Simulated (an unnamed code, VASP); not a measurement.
# One calculation of CrCuO2, two programs

Contents of INCAR:

```
SYSTEM = CrCuO2
ALGO = Normal ; EDIFF = 1E-6
ENCUT = 600 ; GGA = PS
GGA_COMPAT = .FALSE. ; ISIF = 2
ISMEAR = -1 ; ISPIN = 2
LASPH = .TRUE. ; LCHARG = .FALSE.
LMAXMIX = 4 ; LORBIT = 11
LREAL = .FALSE. ; LWAVE = .FALSE.
MAGMOM = 3 0 0 0 ; NBANDS = 30
NELM = 200 ; PREC = Accurate
SIGMA = 0.08
```

KPOINTS

```
k-points
0
G
  11 11 11
  0 0 0
```

Contents of POSCAR:

```
CrCuO2
1.0
    1.3200468794      0.7621294212      5.0610528099
   -1.3200468794      0.7621294212      5.0610528099
    0.0000000000     -1.5242588423      5.0610528099
Cr Cu O
1 1 2
Direct
    0.5000000000      0.5000000000      0.5000000000
    0.0000000000      0.0000000000      0.0000000000
    0.1079200000      0.1079200000      0.1079200000
    0.8920800000      0.8920800000      0.8920800000
```

Input for the unnamed code:

```yaml
crystal:
  lattice:
    - [1.3200468794, 0.7621294212, 5.0610528099]
    - [-1.3200468794, 0.7621294212, 5.0610528099]
    - [0.0, -1.5242588423, 5.0610528099]
  atoms:
    - { symbol: Cr, position: [0.5, 0.5, 0.5], spin: 3.0 }
    - { symbol: Cu, position: [0.0, 0.0, 0.0] }
    - { symbol: O, position: [0.10792, 0.10792, 0.10792] }
    - { symbol: O, position: [0.89208, 0.89208, 0.89208] }
magnetization:
  spin_polarized: true
kpoints:
  mp_grid: { grid: [11, 11, 11] }
scf:
  occupations: { method: fermi_dirac, width: 0.08 }
  lower_state_search: "off"
hamiltonian:
  xc: pbesol
  pseudopotentials: { kind: paw }
output:
  forces: true
  stress: true
  eigenvalues: true
  populations: true
  write_density: true
  write_potential: true
  elf: true
  volumetric_format: npy
```

Change from the starting cell: volume scaled by 0.7, PAW files.

Alike in both runs: task single point; functional PBEsol; k mesh 11 × 11 × 11; occupations fermi-dirac, width 0.08 eV; collinear spin.

|  | VASP | unnamed code |
| --- | --- | --- |
| version | VASP 6.6.1 | unnamed code |
| potentials or method | VASP PAW PBE potentials, release 64 (Cr_pv, Cu, O) | PAW with the unnamed code's default frozen-core files, scalar-relativistic |
| plane-wave cutoff (eV) | 600 | 420 |
| valence electrons in the cell | 35 | 45 |

|  | VASP | unnamed code | unnamed code less VASP |
| --- | --- | --- | --- |
| pressure (GPa) | 138.2 | 135.6 | -2.58 |
| traceless stress, the component that is largest in VASP (GPa) | 40.00 | 38.95 | -1.048 |
| rms of the force components (eV/Å) | 0.640 | 0.622 | -0.0180 |
| net moment per atom (μB) | 0.70 | 0.70 | +0.001 |
| size of the moment on the site where the two differ most (μB) | 2.48 | 1.94 | -0.541 |

VASP's potentials were made for PBE, not for PBEsol. Site moments also hang on the region over which each program counts them. Atom by atom the forces differ by 0.018 eV/Å (rms over components). Both programs put the cell under a high pressure, so it lies far from rest at this level. VASP's potentials hold 35 valence electrons a cell and the unnamed code's 45, so a difference there can come from the potentials and not from the codes.

Noted on VASP's run: the cell as given lies far from equilibrium.

Run times:

- unnamed code: 24 s of wall time on 2 threads of an Arm Neoverse N1, started by `dft run input.yaml --threads 2 --pin off --max-ram 6144MiB --backend cpu --events-out ev --progress --plain --runs-dir out`.

Each time is that of a single run on a shared host, so it is rough. A time includes anything else that the run computed. The unnamed code was a development build.
